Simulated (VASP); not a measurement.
# BaZrO3 (Pm-3m) in VASP: single point with LDA

Aim: the single point of BaZrO3 with LDA.

Program: VASP 6.6.1. These are calculated values, not measurements. Logs are shortened: lines on timing, memory, paths and dates and some standing lists are left out, and cuts for length are marked.

## Step 1: The cell of the first run

It takes space group Pm-3m (No. 221, cubic). Conventional cell: a = 4.148 Å, b = 4.148 Å, c = 4.148 Å, α = 90.00°, β = 90.00°, γ = 90.00°. Ba (site symmetry m-3m) has 12 O at 2.93 Å and 8 Zr at 3.59 Å within 3.9 Å. Zr (site symmetry m-3m) has 6 O at 2.07 Å within 2.7 Å. O (site symmetry 4/mmm) has 2 Zr at 2.07 Å within 2.7 Å.

## Step 2: Single point, LDA

File INCAR:

```
ALGO = Normal
EDIFF = 1E-6
ENCUT = 1340
GGA_COMPAT = False
ISIF = 2
ISMEAR = 0
LASPH = True
LCHARG = False
LREAL = False
LWAVE = False
NBANDS = 28
NELM = 120
PREC = Accurate
SIGMA = 0.02
```

File KPOINTS:

```
k-points
0
Gamma
  6 6 6
```

File POSCAR:

```
BaZrO3
1.0
    4.1475220532      0.0000000000      0.0000000000
    0.0000000000      4.1475220532      0.0000000000
    0.0000000000      0.0000000000      4.1475220532
Ba Zr O
1 1 3
Direct
    0.0000000000      0.0000000000      0.0000000000
    0.5000000000      0.5000000000      0.5000000000
    0.5000000000      0.0000000000      0.5000000000
    0.5000000000      0.5000000000      0.0000000000
    0.0000000000      0.5000000000      0.5000000000
```

Potentials or basis: VASP PAW LDA potentials, release 64 (Ba_sv, Zr_sv, O_h).

Command:

```console
$ cat potpaw_LDA.64/Ba_sv/POTCAR potpaw_LDA.64/Zr_sv/POTCAR potpaw_LDA.64/O_h/POTCAR > POTCAR
$ mpirun -np 1 vasp_std > vasp.out
```

OUTCAR:

```text
EDIFF = 1E-6
   ENCUT = 1340
   ISIF = 2
   ISMEAR = 0
   LASPH = True
   LREAL = False
   NELM = 120
   PREC = Accurate

 ion  position               nearest neighbor table
   1  0.000  0.000  0.000-   3 2.93   4 2.93   5 2.93   3 2.93   5 2.93   4 2.93   5 2.93   5 2.93
                             3 2.93   4 2.93   3 2.93   4 2.93   2 3.59   2 3.59   2 3.59   2 3.59
   2  0.500  0.500  0.500-   3 2.07   4 2.07   5 2.07   4 2.07   3 2.07   5 2.07   1 3.59   1 3.59
                             1 3.59   1 3.59   1 3.59   1 3.59   1 3.59   1 3.59
   3  0.500  0.000  0.500-   2 2.07   2 2.07   1 2.93   1 2.93   1 2.93   1 2.93
   4  0.500  0.500  0.000-   2 2.07   2 2.07   1 2.93   1 2.93   1 2.93   1 2.93
   5  0.000  0.500  0.500-   2 2.07   2 2.07   1 2.93   1 2.93   1 2.93   1 2.93

  LATTYP: Found a simple cubic cell.
 ALAT       =     4.1475220532

  Lattice vectors:

 A1 = (   4.1475220532,   0.0000000000,   0.0000000000)
 A2 = (   0.0000000000,   4.1475220532,   0.0000000000)
 A3 = (   0.0000000000,   0.0000000000,   4.1475220532)

Analysis of symmetry for initial positions (statically):
=====================================================================
 Subroutine PRICEL returns:
 Original cell was already a primitive cell.

 Routine SETGRP: Setting up the symmetry group for a
 simple cubic supercell.

 Subroutine GETGRP returns: Found 48 space group operations
 (whereof 48 operations were pure point group operations)
 out of a pool of 48 trial point group operations.

The static configuration has the point symmetry O_h .

Analysis of symmetry for dynamics (positions and initial velocities):
=====================================================================
 Subroutine PRICEL returns:
 Original cell was already a primitive cell.

 Routine SETGRP: Setting up the symmetry group for a
 simple cubic supercell.

 Subroutine GETGRP returns: Found 48 space group operations
 (whereof 48 operations were pure point group operations)
 out of a pool of 48 trial point group operations.

The dynamic configuration has the point symmetry O_h .

 Subroutine INISYM returns: Found 48 space group operations
 (whereof 48 operations are pure point group operations),
 and found     1 'primitive' translations

----------------------------------------------------------------------------------------

                                     Primitive cell

[... 91 lines left out ...]
   EDIFF  = 0.1E-05   stopping-criterion for ELM
   LREAL  =      F    real-space projection
   EDIFFG = 0.1E-04   stopping-criterion for IOM
   NSW    =      0    number of steps for IOM
   IBRION =     -1    ionic relax: 0-MD 1-quasi-New 2-CG
   NFREE  =      0    steps in history (QN), initial steepest desc. (CG)
   ISIF   =      2    stress and relaxation
   ISYM   =      2    0-nonsym 1-usesym 2-fastsym
   POTIM  = 0.5000    time-step for ionic-motion
   TEBEG  =    0.0;   TEEND  =   0.0 temperature during run
   PSTRESS=    0.0 pullay stress
   NELECT =      40.0000    total number of electrons
   NUPDOWN=      -1.0000    fix difference up-down
   EMIN   =  10.00;   EMAX   =-10.00  energy-range for DOS
   EFERMI =   0.00;   METHOD = LEGACY
   ISMEAR =     0;   SIGMA  =   0.02  broadening in eV -4-tet -1-fermi 0-gaus
   EFERMI_NEDOS =   21; number of points for ismear=-14 and -15
   IALGO  =     38    algorithm
   IMIX   =      4    mixing-type and parameters
     AMIX     =   0.40;   BMIX     =  1.00
     AMIX_MAG =   1.60;   BMIX_MAG =  1.00
  volume/ion in A,a.u.               =      14.27        96.29
  Fermi-wavevector in a.u.,A,eV,Ry     =   1.349914  2.550968 24.793461  1.822268
  Thomas-Fermi vector in A             =   2.477462
   LORBIT       =      0    0 simple, 1 ext, 2 COOP (PROOUT), +10 PAW based schemes
   GGA     = CA    functional components
   LHFCALC =     F    Hartree Fock is set to
   AEXX    =    0.0000 exact exchange contribution
   IVDW    =     0    specifies the selected vdW correction
   LEPSILON=     F    determine dielectric tensor
   LRPA    =     F    only Hartree local field effects (RPA)
 non-spin polarized calculation
 Gauss-broadening in eV      SIGMA  =   0.02
  energy-cutoff  :     1340.00
  volume of cell :       71.35
 maximum number of plane-waves:      8025
 NGX is ok and might be reduce to    50
   NGX = 25   NGY = 25   NGZ = 25

 number of electron      39.9999996 magnetization

 Free energy of the ion-electron system (eV)
  ---------------------------------------------------
  ext. energy  EPLUGINS =         0.00000000
  ---------------------------------------------------
  free energy    TOTEN  =       -45.76458676 eV

  energy without entropy =      -45.76458676  energy(sigma->0) =      -45.76458676

 E-fermi :   4.2873     XC(G=0): -11.3980

 val. band max:        4.0254097414   @ k =   0.5000   0.5000   0.5000
 cond. band min:       7.1635802561   @ k =   0.0000   0.0000   0.0000
 fundamental gap:      3.1381705146
 Fermi energy:         4.2872916187

 k-point     1 :       0.0000    0.0000    0.0000
  band No.  band energies     occupation
      1     -42.4386      2.00000
      2     -21.0140      2.00000
      3     -20.8231      2.00000
      4     -20.8231      2.00000
      5     -20.8231      2.00000
      6     -12.0788      2.00000
[... 609 lines left out ...]
     27      13.4136      0.00000
     28      13.4136      0.00000

------------------------ aborting loop because EDIFF is reached ----------------------------------------

  FORCE on cell =-STRESS in cart. coord.  units (eV):
  Direction    XX          YY          ZZ          XY          YZ          ZX
  --------------------------------------------------------------------------------------
  -------------------------------------------------------------------------------------
  Total        0.5940096      0.5940096      0.5940096     -0.0000000      0.0000000     -0.0000000
  in kB       13.3394498     13.3394498     13.3394498     -0.0000000      0.0000000     -0.0000000
  external PRESSURE =      13.3394498 kB  Pullay stress =       0.0000000 kB

 VOLUME and BASIS-vectors are now :
 -----------------------------------------------------------------------------
  energy-cutoff  :     1340.00
  volume of cell :       71.35
      direct lattice vectors                 reciprocal lattice vectors
     4.147522053  0.000000000  0.000000000     0.241107820  0.000000000  0.000000000
     0.000000000  4.147522053  0.000000000     0.000000000  0.241107820  0.000000000
     0.000000000  0.000000000  4.147522053     0.000000000  0.000000000  0.241107820

 POSITION                                       TOTAL-FORCE (eV/Angst)
 -----------------------------------------------------------------------------------
      0.00000      0.00000      0.00000         0.000000      0.000000      0.000000
      2.07376      2.07376      2.07376         0.000000      0.000000      0.000000
      2.07376      0.00000      2.07376         0.000000      0.000000      0.000000
      2.07376      2.07376      0.00000         0.000000      0.000000      0.000000
      0.00000      2.07376      2.07376         0.000000      0.000000      0.000000
 -----------------------------------------------------------------------------------
    total drift:                                0.000000     -0.000000      0.000000

  FREE ENERGIE OF THE ION-ELECTRON SYSTEM (eV)
  ---------------------------------------------------
  free  energy   TOTEN  =       -45.7645867632 eV

  energy  without entropy=      -45.7645867632  energy(sigma->0) =      -45.76458676
```

It took 2.5 min on 1 thread of Intel Xeon Platinum 8259CL at 2.50GHz (Skylake/Cascade Lake), shared host; peak memory 0.4 GiB.

Results:

```
Free energy            : -45.7646 eV
Pressure               : 1.3 GPa
Band gap on the k mesh : 3.14 eV (least direct gap 3.31 eV)
```

Caveat: spin-orbit coupling is left out, which moves the levels of the heavy elements.
